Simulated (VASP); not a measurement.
## Mg3SnS: single point with PBEsol

Mg3SnS:

```
Sn S Mg
1.0
     4.74066    0.00000    0.00000
     0.00000    4.74066    0.00000
     0.00000    0.00000    4.74066
Sn S Mg
1 1 3
Direct
  0.00000 0.00000 0.00000
  0.50000 0.50000 0.50000
  0.50000 0.50000 0.00000
  0.50000 0.00000 0.50000
  0.00000 0.50000 0.50000
```

```yaml
Program: VASP 6.6.1
Task: single point
Functional: PBEsol
Potentials_or_basis: VASP PAW PBE potentials, release 64 (Sn_d, S, Mg)
Cutoff: 600 eV
k_mesh: 4 × 4 × 4
Occupations: gaussian, width 0.05 eV
Spin: no spin polarisation
Dipole_correction: no
Further_INCAR_settings: ALGO = Normal; EDIFF = 1e-06; NBANDS = 21
```

The pressure is 1.9 GPa and the band gap on the k mesh is zero (bands 13 and 14 overlap by 0.03 eV).

Levels at points of the mesh, in eV from the Fermi level:
| k point | band 10 | band 11 | band 12 | band 13 | band 14 | band 15 | band 16 | band 17 |
| --- | --- | --- | --- | --- | --- | --- | --- | --- |
| (0.00, 0.00, 0.00) | -6.00 | -0.35 | -0.35 | 0.06 | 0.06 | 0.06 | 1.07 | 3.63 |
| (0.50, 0.00, 0.00) | -5.15 | -3.68 | -0.74 | -0.74 | 0.91 | 1.63 | 2.85 | 3.98 |
| (0.50, 0.50, 0.00) | -5.73 | -1.58 | -1.58 | -0.39 | 0.45 | 1.19 | 1.52 | 1.52 |
| (0.50, 0.50, 0.50) | -6.26 | -3.04 | -3.04 | -3.04 | 2.50 | 2.50 | 2.50 | 5.03 |

Wall time 32 s on 1 thread of Intel Xeon 8481C (shared host), peak memory 0.25 GiB.

Caveat: semilocal functionals underestimate gaps, and a narrow one can read as zero; the PAW data sets were made with another functional, which shifts forces and pressure a little; spin-orbit coupling is left out, which moves the levels of the heavy elements.
